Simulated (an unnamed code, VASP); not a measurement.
## Se in VASP and in the unnamed code

The input INCAR:

```
PREC = Accurate ; ENCUT = 520
EDIFF = 1E-6 ; ISMEAR = -1
SIGMA = 0.03 ; LREAL = F
LASPH = T ; NELM = 60
ALGO = Normal ; ISIF = 2
LWAVE = F ; LCHARG = F
GGA = CA ; NBANDS = 16
```

Contents of KPOINTS:

```
Automatic mesh
0
Gamma
  8 8 6
```

File POSCAR:

```
Se
1.0
    4.3551696776      0.0000000000      0.0000000000
   -2.1775848388      3.7716875786      0.0000000000
    0.0000000000      0.0000000000      4.8009665000
Se
3
Direct
    0.2170000000      0.0000000000      0.1666666667
    0.0000000000      0.2170000000      0.8333333333
    0.7830000000      0.7830000000      0.5000000000
```

Input for the unnamed code:

```yaml
crystal:
  lattice:
    - [4.3551696776, 0.0, 0.0]
    - [-2.1775848388, 3.7716875786, 0.0]
    - [0.0, 0.0, 4.8009665]
  atoms:
    - { symbol: Se, position: [0.217, 0.0, 0.1666666667] }
    - { symbol: Se, position: [0.0, 0.217, 0.8333333333] }
    - { symbol: Se, position: [0.783, 0.783, 0.5] }
kpoints:
  mp_grid: { grid: [8, 8, 6] }
  band_path:
    path:
      - [0.0, 0.0, 0.0]
      - [0.5, 0.0, 0.0]
      - [0.3333333333, 0.3333333333, 0.0]
      - [0.0, 0.0, 0.0]
      - [0.0, 0.0, 0.5]
      - [0.5, 0.0, 0.5]
      - [0.3333333333, 0.3333333333, 0.5]
      - [0.0, 0.0, 0.5]
      - [0.5, 0.0, 0.5]
    npoints: 5
scf:
  occupations: { method: fermi_dirac, width: 0.03 }
hamiltonian:
  xc: lda
  pseudopotentials: { kind: all_electron, lapw: { basis_error: 0.0005 } }
output:
  forces: true
  stress: true
  eigenvalues: true
```

Change from the starting cell: zz strain of -3 %.

Alike in both runs: task single point; functional LDA; k mesh 8 × 8 × 6; occupations fermi-dirac, width 0.03 eV; no spin polarisation.

|  | VASP | unnamed code |
| --- | --- | --- |
| version | VASP 6.6.1 | unnamed code |
| potentials or method | VASP PAW LDA potentials, release 64 (Se), cutoff 520 eV | all-electron LAPW, scalar-relativistic |

The unnamed code gave:

| Quantity | Value |
| --- | --- |
| gap on the k mesh at the Fermi level (eV) | 1.18 |
| pressure (GPa) | 4.3 |
| traceless stress, the component that is largest in VASP (GPa) | 3.13 |
| rms of the force components (eV/Å) | 0.803 |

Problem. Estimate VASP's values.

Solution. gap on the k mesh at the Fermi level (eV): 1.17; pressure (GPa): 4.6; traceless stress, the component that is largest in VASP (GPa): 3.26; rms of the force components (eV/Å): 0.848.

LDA's correlation is that of Perdew and Zunger in VASP and of Perdew and Wang (1992) in the unnamed code. Atom by atom the forces differ by 0.044 eV/Å (rms over components). The unnamed code ran all-electron here, and VASP with PAW potentials.

Run times:

- unnamed code: 87 s of wall time on 1 thread of an Intel Xeon Platinum 8488C (Sapphire Rapids), started by `dft run input.yaml --threads 1 --pin off --max-ram 6144MiB --backend cpu --events-out ev --progress --plain --runs-dir out`.

Each time is that of a single run on a host shared with other jobs, which can slow it. A time includes anything else that the run computed. The unnamed code was a development build.
